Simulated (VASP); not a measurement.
The system is PbF2.

```
Pb F
1.0
     0.00000    2.95700    2.94581
     2.94581    0.00000    2.94581
     2.94581    2.95700    0.00000
Pb F
1 2
Direct
  0.00000 0.00000 0.00000
  0.25000 0.25000 0.25000
  0.75000 0.75000 0.75000
```

This cell differs from its parent crystal: uniaxial y strain +0.4%.

Base run:

| Item | Value |
| --- | --- |
| Program | VASP 6.6.1 |
| Functional | r2SCAN |
| Potentials or basis | VASP PAW PBE potentials, release 64 (Pb_d, F) |
| Cutoff | 660 eV |
| k mesh | 8 × 8 × 8 |
| Occupations | gaussian, width 0.01 eV |
| Spin | no spin polarisation |

Its results: band gap on the k mesh 4.92 eV (least direct gap 5.07 eV); pressure 0.7 GPa.

Q: The run is repeated on the same cell with these changes: functional from r2SCAN to PBE; cutoff from 660 eV to 600 eV; occupations from gaussian, width 0.01 eV to fermi-dirac, width 0.02 eV. What comes out?

A: Band gap on the k mesh 4.41 eV (least direct gap 4.56 eV); pressure 3.6 GPa.

Caveats: spin-orbit coupling is left out, which moves the levels of the heavy elements; the PAW data sets were made with another functional, which shifts forces and pressure a little (at least some runs); the cell stands under pressure (at least some runs).

A k mesh can miss the band edges.

Wall-clock times with 3 atoms in the input: PBE single point, 35 s; r2SCAN single point, 2.4 min. They ran on one MPI rank of Intel Xeon 6975P-C (Granite Rapids). Launch command: `mpirun -np 1 vasp_std > vasp.out`. This isn't a like-for-like benchmark. The hosts were shared with other jobs.
